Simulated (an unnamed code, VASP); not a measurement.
**One calculation of Ca, two programs**

The input INCAR:

```
PREC     = Accurate       # precision mode
ENCUT    = 600            # plane-wave cutoff, eV
EDIFF    = 1E-6           # SCF threshold, eV
ISMEAR   = 0              # smearing method
SIGMA    = 0.1            # smearing width, eV
LREAL    = F              # projectors in reciprocal space
LASPH    = T              # aspherical terms in the spheres
NELM     = 80             # most SCF steps
ALGO     = Fast           # electronic algorithm
ISIF     = 3              # what is computed and relaxed
LWAVE    = F              # write WAVECAR
LCHARG   = F              # write CHGCAR
GGA      = PE             # functional
IBRION   = 2              # ionic algorithm
NSW      = 100            # ionic steps
EDIFFG   = -0.005         # ionic threshold
```

The input KPOINTS:

```
Automatic mesh
0
Gamma
  12 12 8
```

The input POSCAR:

```
Ca
1.0
    1.9712759950     -3.3954901800      0.0000000000
    1.9712759950      3.3954901800      0.0000000000
    0.0000000000      0.0000000000      6.5091117400
Ca
2
Direct
    0.8355866000      0.1644134000      0.2500000000
    0.1644134000      0.8355866000      0.7500000000
```

Input for the unnamed code:

```yaml
crystal:
  lattice:
    - [1.971275995, -3.39549018, 0.0]
    - [1.971275995, 3.39549018, 0.0]
    - [0.0, 0.0, 6.50911174]
  atoms:
    - { symbol: Ca, position: [0.8355866, 0.1644134, 0.25] }
    - { symbol: Ca, position: [0.1644134, 0.8355866, 0.75] }
basis:
  ecutwfc: 420
kpoints:
  mp_grid: { grid: [12, 12, 8] }
hamiltonian:
  xc: pbe
scf:
  occupations: { method: gaussian, width: 0.1 }
output:
  forces: true
  stress: true
  eigenvalues: true
relax:
  adjacent_minimum: "off"
  f_tol: 0.005
  max_steps: 80
  cell: { stress_tol: 0.05 }
```

Alike in both runs: task relaxation of cell and atoms; functional PBE; k mesh 12 × 12 × 8; occupations gaussian, width 0.1 eV; no spin polarisation.

|  | VASP | unnamed code |
| --- | --- | --- |
| version | VASP 6.6.1 | unnamed code |
| potentials or method | VASP PAW PBE potentials, release 64 (Ca_sv) | scalar-relativistic, plane waves, PAW |
| plane-wave cutoff (eV) | 600 | 420 |
| valence electrons in the cell | 20 | 20 |

```csv
,VASP,unnamed code,unnamed code less VASP
"gap on the k mesh at the Fermi level, each at its own relaxed structure (eV)",none,none,-
relaxed volume (Å³/atom),42.44,42.42,-0.022
relaxed length of the cell vector where the two differ most in proportion (Å),3.911,3.906,-0.0047
```

A gap of «none» marks a metal or a gap that the smearing closes.

Cost of the runs:

- unnamed code: 21 s of wall time on 2 threads of an Arm Neoverse V2, started by `dft run input.yaml --threads 2 --pin off --max-ram 5120MiB --backend cpu --events-out ev --progress --plain --runs-dir out`.

Each run was timed once on a shared host, so it is rough. The unnamed code's time covers its whole relaxation, of 4 steps. The unnamed code was a development build.
